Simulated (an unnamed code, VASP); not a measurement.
Ni: VASP beside the unnamed code

```
Ni
1.0
     2.50551    0.00000    0.00000
    -1.25276    2.16984    0.00000
     0.00000    0.00000    8.20096
Ni
4
Direct
  0.00000 0.00000 0.00000
  0.00000 0.00000 0.50000
  0.33333 0.66667 0.25000
  0.66667 0.33333 0.75000
```

Alike in both runs: task single point; functional revPBE; k mesh 19 × 19 × 5; occupations fermi-dirac, width 0.05 eV; collinear spin.

|  | VASP | unnamed code |
| --- | --- | --- |
| version | VASP 6.6.1 | unnamed code |
| potentials or method | VASP PAW PBE potentials, release 64 (Ni) | plane waves (420 eV) with PAW, scalar-relativistic |
| plane-wave cutoff (eV) | 520 | 420 |
| valence electrons in the cell | 40 | 72 |

```csv
,VASP,unnamed code,unnamed code less VASP
net moment per atom (μB),0.64,0.66,+0.014
size of the moment on the site where the two differ most (μB),0.66,0.70,+0.042
```

VASP's potentials were made for PBE, not for revPBE. Site moments also hang on the region over which each program counts them. VASP's potentials hold 40 valence electrons a cell and the unnamed code's 72, so a difference there can come from the potentials and not from the codes.
